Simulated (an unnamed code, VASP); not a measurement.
One calculation of C, two programs

Contents of INCAR:

```
PREC = Accurate ; ENCUT = 600
EDIFF = 1E-6 ; ISMEAR = 0
SIGMA = 0.02 ; LREAL = False
LASPH = True ; NELM = 60
ALGO = Normal ; ISIF = 3
LWAVE = False ; LCHARG = False
IBRION = 2 ; NSW = 80
EDIFFG = -0.001
```

File KPOINTS:

```
regular mesh
0
Gamma
  18 18 18
```

The input POSCAR:

```
C
1.0
    0.0000000000      2.1166507462      3.3597491961
    1.2227846669      0.0000000000      3.3597491961
    1.2227846669      2.1166507462      0.0000000000
C
2
Direct
    0.1667065657      0.8332934343      0.1667065657
    0.8332934343      0.1667065657      0.8332934343
```

Input for the unnamed code:

```yaml
crystal:
  lattice:
    - [0.0, 2.1166507462, 3.3597491961]
    - [1.2227846669, 0.0, 3.3597491961]
    - [1.2227846669, 2.1166507462, 0.0]
  atoms:
    - { symbol: C, position: [0.1667065657, 0.8332934343, 0.1667065657] }
    - { symbol: C, position: [0.8332934343, 0.1667065657, 0.8332934343] }
basis:
  ecutwfc: 420
kpoints:
  mp_grid: { grid: [18, 18, 18] }
hamiltonian:
  xc: lda
scf:
  occupations: { method: gaussian, width: 0.02 }
output:
  forces: true
  stress: true
  eigenvalues: true
relax:
  adjacent_minimum: "off"
  f_tol: 0.001
  max_steps: 60
  cell: { stress_tol: 0.01 }
```

Alike in both runs: task relaxation of cell and atoms; functional LDA; k mesh 18 × 18 × 18; occupations gaussian, width 0.02 eV; no spin polarisation.

|  | VASP | unnamed code |
| --- | --- | --- |
| version | VASP 6.6.1 | unnamed code |
| potentials or method | VASP PAW LDA potentials, release 64 (C) | scalar-relativistic, plane waves, PAW |
| plane-wave cutoff (eV) | 600 | 420 |
| valence electrons in the cell | 8 | 8 |

VASP gave:

```
gap on the k mesh at the Fermi level, each at its own relaxed structure (eV)  : 0.09
relaxed volume (Å³/atom)                                                      : 8.60
relaxed length of the cell vector where the two differ most in proportion (Å) : 3.539
```

Question: Estimate the unnamed code's values.

Answer: gap on the k mesh at the Fermi level, each at its own relaxed structure (eV): 0.08; relaxed volume (Å³/atom): 8.70; relaxed length of the cell vector where the two differ most in proportion (Å): 3.576.

LDA's correlation is that of Perdew and Zunger in VASP and of Perdew and Wang (1992) in the unnamed code.

Run times:

- unnamed code: 88 s of wall time on 1 thread of an Intel Xeon Platinum 8488C (Sapphire Rapids), started by `dft run input.yaml --threads 1 --pin off --max-ram 3072MiB --backend cpu --events-out ev --progress --plain --runs-dir out`.

Each time is that of a single run on a host shared with other jobs, which can slow it. The unnamed code's time covers its whole relaxation, of 9 steps. The unnamed code was a development build.
